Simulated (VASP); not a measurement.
# ZnS (P6_3mc) in VASP: notebook

The runs below take ZnS through single point, relaxation of cell and atoms, with r2SCAN.

All numbers are computed with VASP 6.6.1; they aren't measurements. Logs are shortened: lines on timing, memory, paths and dates and some standing lists are left out, and cuts for length are marked.

**1. The cell of the first run**

The structure is hexagonal, space group P6_3mc (No. 186). Conventional cell: a = 3.808 Å, b = 3.808 Å, c = 24.891 Å, α = 90.00°, β = 90.00°, γ = 120.00°. Zn (site symmetry 3m) has 4 S at 2.33 to 2.34 Å within 3.1 Å. Within 3.1 Å of Zn (site symmetry 3m) lie 4 S at 2.33 Å. Zn (site symmetry 3m) has 4 S at 2.33 Å within 3.1 Å. Zn (site symmetry 3m) has 4 S at 2.33 Å within 3.1 Å. S (site symmetry 3m) has 4 Zn at 2.33 Å within 3.1 Å. Within 3.1 Å of S (site symmetry 3m) lie 4 Zn at 2.33 Å. S (site symmetry 3m) has 4 Zn at 2.33 Å within 3.1 Å. Within 3.1 Å of S (site symmetry 3m) lie 4 Zn at 2.33 to 2.34 Å.

**2. Single point, r2SCAN**

File POSCAR:

```
ZnS
1.0
    3.8083864859      0.0000000000      0.0000000000
   -1.9041932429      3.2981594442      0.0000000000
    0.0000000000      0.0000000000     24.8909590100
Zn S
8 8
Direct
    0.3333333300      0.6666666700      0.7499129200
    0.3333333300      0.6666666700      0.1247858200
    0.0000000000      0.0000000000      0.0000428700
    0.6666666700      0.3333333300      0.8753247300
    0.6666666700      0.3333333300      0.2499129200
    0.3333333300      0.6666666700      0.3753247300
    0.0000000000      0.0000000000      0.5000428700
    0.6666666700      0.3333333300      0.6247858200
    0.0000000000      0.0000000000      0.5937127400
    0.6666666700      0.3333333300      0.9689881200
    0.3333333300      0.6666666700      0.2185024700
    0.6666666700      0.3333333300      0.3439283300
    0.3333333300      0.6666666700      0.8439283300
    0.3333333300      0.6666666700      0.4689881200
    0.6666666700      0.3333333300      0.7185024700
    0.0000000000      0.0000000000      0.0937127400
```

File INCAR.step1:

```
SYSTEM = ZnS
  PREC = Accurate
  ENCUT = 520
  ISMEAR = 0
  SIGMA = 0.1
  LREAL = Auto
  LASPH = .True.
  NELM = 100
  NBANDS = 86
  GGA = PE
  ALGO = Normal
  EDIFF = 1E-4
  LWAVE = .True.
  LCHARG = .False.
```

File INCAR.step2:

```
SYSTEM = ZnS
  PREC = Accurate
  ENCUT = 520
  EDIFF = 1E-6
  ISMEAR = 0
  SIGMA = 0.1
  LREAL = Auto
  LASPH = .True.
  NELM = 100
  ALGO = Normal
  ISIF = 2
  LWAVE = .False.
  LCHARG = .False.
  METAGGA = R2SCAN
  LMIXTAU = .True.
  NBANDS = 86
  ISTART = 1
```

File KPOINTS:

```
regular mesh
0
Gamma
  6 6 1
  0 0 0
```

Potentials or basis: VASP PAW PBE potentials, release 64 (Zn, S).

Launch:

```
$ cat potpaw_PBE.64/Zn/POTCAR potpaw_PBE.64/S/POTCAR > POTCAR
$ cp INCAR.step1 INCAR
$ mpirun -np 1 vasp_std > vasp.out
$ cp INCAR.step2 INCAR
$ mpirun -np 1 vasp_std > vasp.out
```

OUTCAR:

```text
SYSTEM = ZnS
   PREC = Accurate
   ENCUT = 520
   EDIFF = 1E-6
   ISMEAR = 0
   LREAL = Auto
   LASPH = .True.
   NELM = 100
   ISIF = 2
   METAGGA = R2SCAN
   ISTART = 1

 ion  position               nearest neighbor table
   1  0.333  0.667  0.750-  15 2.33  15 2.33  15 2.33  13 2.34
   2  0.333  0.667  0.125-  16 2.33  16 2.33  16 2.33  11 2.33
   3  0.000  0.000  0.000-  10 2.33  10 2.33  10 2.33  16 2.33
   4  0.667  0.333  0.875-  10 2.33  13 2.33  13 2.33  13 2.33
   5  0.667  0.333  0.250-  11 2.33  11 2.33  11 2.33  12 2.34
   6  0.333  0.667  0.375-  14 2.33  12 2.33  12 2.33  12 2.33
[... 8 lines left out ...]
  15  0.667  0.333  0.719-   8 2.33   1 2.33   1 2.33   1 2.33
  16  0.000  0.000  0.094-   2 2.33   2 2.33   2 2.33   3 2.33

  LATTYP: Found a hexagonal cell.
 ALAT       =     3.8083864859
 C/A-ratio  =     6.5358279949

  Lattice vectors:

 A1 = (   3.8083864859,   0.0000000000,   0.0000000000)
 A2 = (  -1.9041932429,   3.2981594442,   0.0000000000)
 A3 = (   0.0000000000,   0.0000000000,  24.8909590100)

Analysis of symmetry for initial positions (statically):
=====================================================================
 Subroutine PRICEL returns:
 Original cell was already a primitive cell.

 Routine SETGRP: Setting up the symmetry group for a
 hexagonal supercell.

 Subroutine GETGRP returns: Found 12 space group operations
 (whereof  6 operations were pure point group operations)
 out of a pool of 24 trial point group operations.

The static configuration has the point symmetry C_3v.
 The point group associated with its full space group is C_6v.

Analysis of symmetry for dynamics (positions and initial velocities):
=====================================================================
 Subroutine PRICEL returns:
 Original cell was already a primitive cell.

 Routine SETGRP: Setting up the symmetry group for a
 hexagonal supercell.

 Subroutine GETGRP returns: Found 12 space group operations
 (whereof  6 operations were pure point group operations)
 out of a pool of 24 trial point group operations.

The dynamic configuration has the point symmetry C_3v.
 The point group associated with its full space group is C_6v.

 Subroutine INISYM returns: Found 12 space group operations
 (whereof  6 operations are pure point group operations),
 and found     1 'primitive' translations

----------------------------------------------------------------------------------------

                                     Primitive cell

  volume of cell :     312.6470

  direct lattice vectors                    reciprocal lattice vectors
     3.808386486  0.000000000  0.000000000     0.262578392  0.151599705  0.000000000
    -1.904193243  3.298159444  0.000000000     0.000000000  0.303199411  0.000000000
     0.000000000  0.000000000 24.890959010     0.000000000  0.000000000  0.040175230

  length of vectors
     3.808386486  3.808386486 24.890959010     0.303199411  0.303199411  0.040175230

  position of ions in fractional coordinates (direct lattice)
     0.333333330  0.666666670  0.749912920
     0.333333330  0.666666670  0.124785820
     0.000000000  0.000000000  0.000042870
     0.666666670  0.333333330  0.875324730
     0.666666670  0.333333330  0.249912920
     0.333333330  0.666666670  0.375324730
[... 8 lines left out ...]
     0.666666670  0.333333330  0.718502470
     0.000000000  0.000000000  0.093712740

  ion indices of the primitive-cell ions
   primitive index   ion index
                 1           1
                 2           2
                 3           3
                 4           4
                 5           5
                 6           6
[... 8 lines left out ...]
                15          15
                16          16

----------------------------------------------------------------------------------------

 KPOINTS: regular mesh

Automatic generation of k-mesh.
 Grid dimensions read from file:
 generate k-points for:    6    6    1

 Generating k-lattice:

[... 45 lines left out ...]
   LORBIT       =      0    0 simple, 1 ext, 2 COOP (PROOUT), +10 PAW based schemes
   METAGGA = R2SCAN    functional components
   LHFCALC =     F    Hartree Fock is set to
   AEXX    =    0.0000 exact exchange contribution
   IVDW    =     0    specifies the selected vdW correction
   LEPSILON=     F    determine dielectric tensor
   LRPA    =     F    only Hartree local field effects (RPA)
 non-spin polarized calculation
 Gauss-broadening in eV      SIGMA  =   0.10
  energy-cutoff  :      520.00
  volume of cell :      312.65
 maximum number of plane-waves:      8457
   NGX = 15   NGY = 15   NGZ = 93

 number of electron     143.9999923 magnetization

 Free energy of the ion-electron system (eV)
  ---------------------------------------------------
  ext. energy  EPLUGINS =         0.00000000
  ---------------------------------------------------
  free energy    TOTEN  =      -150.91973787 eV

  energy without entropy =     -150.91973787  energy(sigma->0) =     -150.91973787

 E-fermi :   2.3961     XC(G=0): -10.3300

 val. band max:        1.9252385683   @ k =   0.0000   0.0000   0.0000
 cond. band min:       4.6645645530   @ k =   0.0000   0.0000   0.0000
 fundamental gap:      2.7393259847
 Fermi energy:         2.3960657509

 k-point     1 :       0.0000    0.0000    0.0000
  band No.  band energies     occupation
      1     -11.8252      2.00000
      2     -11.7152      2.00000
      3     -11.6906      2.00000
      4     -11.3915      2.00000
      5     -11.3782      2.00000
      6     -11.0345      2.00000
[... 76 lines left out ...]
     83       8.7807      0.00000
     84       8.7808      0.00000

 k-point     2 :       0.1667    0.0000    0.0000
  band No.  band energies     occupation
      1     -11.6363      2.00000
      2     -11.5348      2.00000
      3     -11.5110      2.00000
      4     -11.2372      2.00000
      5     -11.2239      2.00000
      6     -10.9150      2.00000
[... 424 lines left out ...]
     83       7.8565      0.00000
     84       8.2189      0.00000

 k-point     7 :       0.3333    0.3333    0.0000
  band No.  band energies     occupation
      1     -10.6314      2.00000
      2     -10.6314      2.00000
      3     -10.6306      2.00000
      4     -10.6306      2.00000
      5     -10.6167      2.00000
      6     -10.6167      2.00000
[... 76 lines left out ...]
     83       8.5412      0.00000
     84       8.6150      0.00000
 [bands above 84 left out]

------------------------ aborting loop because EDIFF is reached ----------------------------------------

  FORCE on cell =-STRESS in cart. coord.  units (eV):
  Direction    XX          YY          ZZ          XY          YZ          ZX
  --------------------------------------------------------------------------------------
  -------------------------------------------------------------------------------------
  Total        0.2968273      0.2968273      0.2877188      0.0000000      0.0000000      0.0000000
  in kB        1.5211080      1.5211080      1.4744312      0.0000000      0.0000000      0.0000000
  external PRESSURE =       1.5055491 kB  Pullay stress =       0.0000000 kB

 VOLUME and BASIS-vectors are now :
 -----------------------------------------------------------------------------
  energy-cutoff  :      520.00
  volume of cell :      312.65
      direct lattice vectors                 reciprocal lattice vectors
     3.808386486  0.000000000  0.000000000     0.262578392  0.151599705  0.000000000
    -1.904193243  3.298159444  0.000000000     0.000000000  0.303199411  0.000000000
     0.000000000  0.000000000 24.890959010     0.000000000  0.000000000  0.040175230

 POSITION                                       TOTAL-FORCE (eV/Angst)
 -----------------------------------------------------------------------------------
     -0.00000      2.19877     18.66605        -0.000000      0.000000      0.023393
     -0.00000      2.19877      3.10604         0.000000     -0.000000      0.004290
      0.00000      0.00000      0.00107         0.000000     -0.000000      0.001491
      1.90419      1.09939     21.78767        -0.000000     -0.000000     -0.016401
      1.90419      1.09939      6.22057         0.000000     -0.000000      0.023393
     -0.00000      2.19877      9.34219         0.000000      0.000000     -0.016401
[... 8 lines left out ...]
      1.90419      1.09939     17.88422         0.000000     -0.000000      0.013146
      0.00000      0.00000      2.33260        -0.000000      0.000000     -0.002231
 -----------------------------------------------------------------------------------
    total drift:                               -0.000001     -0.000002     -0.051648

  FREE ENERGIE OF THE ION-ELECTRON SYSTEM (eV)
  ---------------------------------------------------
  free  energy   TOTEN  =      -150.9197378743 eV

  energy  without entropy=     -150.9197378743  energy(sigma->0) =     -150.91973787
```

Wall time 9.9 min (1 thread of Intel Xeon 6975P-C (Granite Rapids), shared host); peak memory 0.48 GiB.

What came out:

* Free energy: -150.9197 eV
* Pressure: 0.2 GPa
* Largest force: 0.023 eV/Å
* Band gap on the k mesh: 2.74 eV

Forces in eV/Å, atoms in the order of the input:
```
Zn   0.000  0.000  0.023
Zn   0.000  0.000  0.004
Zn   0.000  0.000  0.001
Zn   0.000  0.000 -0.016
Zn   0.000  0.000  0.023
Zn   0.000  0.000 -0.016
Zn   0.000  0.000  0.001
Zn   0.000  0.000  0.004
S    0.000  0.000 -0.002
S    0.000  0.000 -0.018
S    0.000  0.000  0.013
S    0.000  0.000 -0.005
S    0.000  0.000 -0.005
S    0.000  0.000 -0.018
S    0.000  0.000  0.013
S    0.000  0.000 -0.002
```

Caveat: the PAW data sets were made with another functional, which shifts forces and pressure a little.

**3. Single point, r2SCAN**

File POSCAR:

```
ZnS
1.0
    3.8099180473      0.0000000000      0.0000000000
   -1.9049590236      3.2994858153      0.0000000000
    0.0000000000      0.0000000000     24.9104726008
Zn S
8 8
Direct
    0.3333333333      0.6666666667      0.7500325635
    0.3333333333      0.6666666667      0.1249400811
    0.0000000000      0.0000000000      0.0000363602
    0.6666666667      0.3333333333      0.8751550906
    0.6666666667      0.3333333333      0.2500325635
    0.3333333333      0.6666666667      0.3751550906
    0.0000000000      0.0000000000      0.5000363602
    0.6666666667      0.3333333333      0.6249400811
    0.0000000000      0.0000000000      0.5937228776
    0.6666666667      0.3333333333      0.9688103830
    0.3333333333      0.6666666667      0.2186205930
    0.6666666667      0.3333333333      0.3438800509
    0.3333333333      0.6666666667      0.8438800509
    0.3333333333      0.6666666667      0.4688103830
    0.6666666667      0.3333333333      0.7186205930
    0.0000000000      0.0000000000      0.0937228776
```

File INCAR.step1:

```
ALGO = Normal
EDIFF = 1E-4
ENCUT = 520
GGA = PE
ISMEAR = 0
LASPH = T
LCHARG = F
LREAL = Auto
LWAVE = T
NBANDS = 86
NELM = 60
PREC = Accurate
SIGMA = 0.02
```

File INCAR.step2:

```
ALGO = Normal
EDIFF = 1E-6
ENCUT = 520
ISIF = 2
ISMEAR = 0
ISTART = 1
LASPH = T
LCHARG = T
LELF = T
LMIXTAU = T
LREAL = Auto
LVHAR = T
LWAVE = F
METAGGA = R2SCAN
NBANDS = 86
NELM = 60
PREC = Accurate
SIGMA = 0.02
```

File KPOINTS:

```
k-points
0
Gamma
  6 6 1
```

Potentials or basis: VASP PAW PBE potentials, release 64 (Zn, S).

Launch:

```
$ cat potpaw_PBE.64/Zn/POTCAR potpaw_PBE.64/S/POTCAR > POTCAR
$ cp INCAR.step1 INCAR
$ mpirun -np 1 vasp_std > vasp.out
$ cp INCAR.step2 INCAR
$ mpirun -np 1 vasp_std > vasp.out
```

It took 9.4 min on 1 thread of Intel Xeon 6975P-C (Granite Rapids), shared host; peak memory 0.47 GiB.

Results (log left out):

* Free energy: -150.9201 eV
* Pressure: 0.0 GPa
* Largest force: 0.010 eV/Å
* Band gap on the k mesh: 2.73 eV

Forces on the atoms (eV/Å):
```
Zn   0.000  0.000  0.004
Zn   0.000  0.000 -0.010
Zn   0.000  0.000 -0.007
Zn   0.000  0.000  0.002
Zn   0.000  0.000  0.004
Zn   0.000  0.000  0.002
Zn   0.000  0.000 -0.007
Zn   0.000  0.000 -0.010
S    0.000  0.000  0.001
S    0.000  0.000  0.003
S    0.000  0.000  0.002
S    0.000  0.000  0.004
S    0.000  0.000  0.004
S    0.000  0.000  0.003
S    0.000  0.000  0.002
S    0.000  0.000  0.001
```

Levels at points of the mesh, in eV from the valence-band top:
| k point | band 70 | band 71 | band 72 | band 73 | band 74 | band 75 |
| --- | --- | --- | --- | --- | --- | --- |
| (0.00, 0.00, 0.00) | -0.02 | 0.00 | 0.00 | 2.73 | 3.50 | 3.58 |
| (0.50, 0.00, 0.00) | -1.14 | -1.05 | -0.90 | 3.74 | 3.76 | 4.10 |

Caveat: the PAW data sets were made with another functional, which shifts forces and pressure a little.

**4. Relaxation of cell and atoms, r2SCAN**

File POSCAR:

```
ZnS
1.0
    3.8083864859      0.0000000000      0.0000000000
   -1.9041932429      3.2981594442      0.0000000000
    0.0000000000      0.0000000000     24.8909590100
Zn S
8 8
Direct
    0.3333333300      0.6666666700      0.7499129200
    0.3333333300      0.6666666700      0.1247858200
    0.0000000000      0.0000000000      0.0000428700
    0.6666666700      0.3333333300      0.8753247300
    0.6666666700      0.3333333300      0.2499129200
    0.3333333300      0.6666666700      0.3753247300
    0.0000000000      0.0000000000      0.5000428700
    0.6666666700      0.3333333300      0.6247858200
    0.0000000000      0.0000000000      0.5937127400
    0.6666666700      0.3333333300      0.9689881200
    0.3333333300      0.6666666700      0.2185024700
    0.6666666700      0.3333333300      0.3439283300
    0.3333333300      0.6666666700      0.8439283300
    0.3333333300      0.6666666700      0.4689881200
    0.6666666700      0.3333333300      0.7185024700
    0.0000000000      0.0000000000      0.0937127400
```

File INCAR.step1:

```
SYSTEM = ZnS
ALGO = Normal
EDIFF = 1E-4
ENCUT = 600
GGA = PE
ISMEAR = 0
KPAR = 4
LASPH = .True.
LCHARG = .False.
LREAL = Auto
LWAVE = .True.
NELM = 80
PREC = Accurate
SIGMA = 0.02
```

File INCAR.step2:

```
SYSTEM = ZnS
ALGO = Normal
EDIFF = 1E-6
EDIFFG = -0.01
ENCUT = 600
IBRION = 2
ISIF = 3
ISMEAR = 0
ISTART = 1
KPAR = 4
LASPH = .True.
LCHARG = .False.
LMIXTAU = .True.
LREAL = Auto
LWAVE = .False.
METAGGA = R2SCAN
NELM = 80
NSW = 100
PREC = Accurate
SIGMA = 0.02
```

File KPOINTS:

```
k-points
0
Gamma
  6 6 1
  0 0 0
```

Launch:

```
$ cat potpaw_PBE.64/Zn/POTCAR potpaw_PBE.64/S/POTCAR > POTCAR
$ cp INCAR.step1 INCAR
$ mpirun -np 4 vasp_std > vasp.out
$ cp INCAR.step2 INCAR
$ mpirun -np 4 vasp_std > vasp.out
```

It took 40 min on 4 MPI ranks of Oxide Virtual Turin-like, shared host; peak memory 0.61 GiB.

The run converged. Its results:

```
Free energy                           : -150.9283 eV
Relaxed volume                        : 19.57 Å³/atom
Relaxed cell                          : a = 3.810 Å, b = 3.810 Å, c = 24.914 Å, α = 90.00°, β = 90.00°, γ = 120.00°
Space group after relaxing (to 0.1 Å) : P6_3mc (No. 186)
Energy gained by relaxing             : 0.0 meV/atom
Ionic steps                           : 8
Pressure after relaxing               : 0.0 GPa
Largest force after relaxing          : 0.008 eV/Å
Band gap on the k mesh                : 2.73 eV
```

Forces on the atoms (eV/Å):
```
Zn   0.000  0.000 -0.006
Zn   0.000  0.000  0.002
Zn   0.000  0.000 -0.008
Zn   0.000  0.000  0.000
Zn   0.000  0.000 -0.006
Zn   0.000  0.000  0.000
Zn   0.000  0.000 -0.008
Zn   0.000  0.000  0.002
S    0.000  0.000  0.003
S    0.000  0.000  0.003
S    0.000  0.000  0.005
S    0.000  0.000  0.002
S    0.000  0.000  0.002
S    0.000  0.000  0.003
S    0.000  0.000  0.005
S    0.000  0.000  0.003
```

The path:
```
step  energy change (eV)  largest force (eV/Å)  pressure (GPa)  volume (Å³)
   1              0.0000                0.0203            0.13       312.65
   2              0.0001                0.0160           -0.06       313.35
   3              0.0000                0.0169            0.00       313.22
   4              0.0000                0.0159           -0.06       313.27
   5              0.0000                0.0172           -0.01       313.24
   6              0.0000                0.0165           -0.03       313.25
   7             -0.0001                0.0113           -0.02       313.24
   8             -0.0002                0.0077            0.00       313.19
```

Final structure:
```cif
data_structure
_symmetry_space_group_name_H-M 'P 1'
_symmetry_Int_Tables_number 1
_cell_length_a 3.8100
_cell_length_b 3.8100
_cell_length_c 24.9140
_cell_angle_alpha 90.000
_cell_angle_beta 90.000
_cell_angle_gamma 120.000
_cell_volume 313.19
loop_
_atom_site_label
_atom_site_type_symbol
_atom_site_fract_x
_atom_site_fract_y
_atom_site_fract_z
_atom_site_occupancy
Zn1 Zn 0.33333 0.66667 0.75006 1
Zn2 Zn 0.33333 0.66667 0.12491 1
Zn3 Zn 0.00000 0.00000 0.00010 1
Zn4 Zn 0.66667 0.33333 0.87520 1
Zn5 Zn 0.66667 0.33333 0.25006 1
Zn6 Zn 0.33333 0.66667 0.37520 1
Zn7 Zn 0.00000 0.00000 0.50010 1
Zn8 Zn 0.66667 0.33333 0.62491 1
S1 S 0.00000 0.00000 0.59370 1
S2 S 0.66667 0.33333 0.96882 1
S3 S 0.33333 0.66667 0.21854 1
S4 S 0.66667 0.33333 0.34387 1
S5 S 0.33333 0.66667 0.84387 1
S6 S 0.33333 0.66667 0.46882 1
S7 S 0.66667 0.33333 0.71854 1
S8 S 0.00000 0.00000 0.09370 1
```

Levels at points of the mesh, in eV from the valence-band top:
| k point | band 70 | band 71 | band 72 | band 73 | band 74 | band 75 |
| --- | --- | --- | --- | --- | --- | --- |
| (0.00, 0.00, 0.00) | -0.02 | 0.00 | 0.00 | 2.73 | 3.50 | 3.58 |
| (0.50, 0.00, 0.00) | -1.14 | -1.06 | -0.90 | 3.74 | 3.76 | 4.10 |

Caveat: the PAW data sets were made with another functional, which shifts forces and pressure a little.

**5. The runs side by side**

```tsv
task	cell	cutoff (eV)	smearing	gap on the mesh (eV)	pressure (GPa)	largest force (eV/Å)
single point	a = 3.808, b = 3.808, c = 24.891 Å, angles 90.0, 90.0, 120.0°, 16 atoms, atomic positions A	520	gaussian 0.1 eV	2.74	0.2	0.02
single point	a = 3.810, b = 3.810, c = 24.910 Å, angles 90.0, 90.0, 120.0°, 16 atoms, atomic positions B	520	gaussian 0.02 eV	2.73	0.0	0.01
relaxation of cell and atoms	relaxed from a = 3.808, b = 3.808, c = 24.891 Å, angles 90.0, 90.0, 120.0°, 16 atoms, atomic positions A	600	gaussian 0.02 eV	2.73	0.0	0.01
```

Alike in all rows: level r2SCAN; potentials or basis VASP PAW PBE potentials, release 64 (Zn, S); no spin polarisation; k mesh 6 × 6 × 1.

Caveats: the PAW data sets were made with another functional, which shifts forces and pressure a little.

Absolute energies hang on the potentials; compare differences alone.
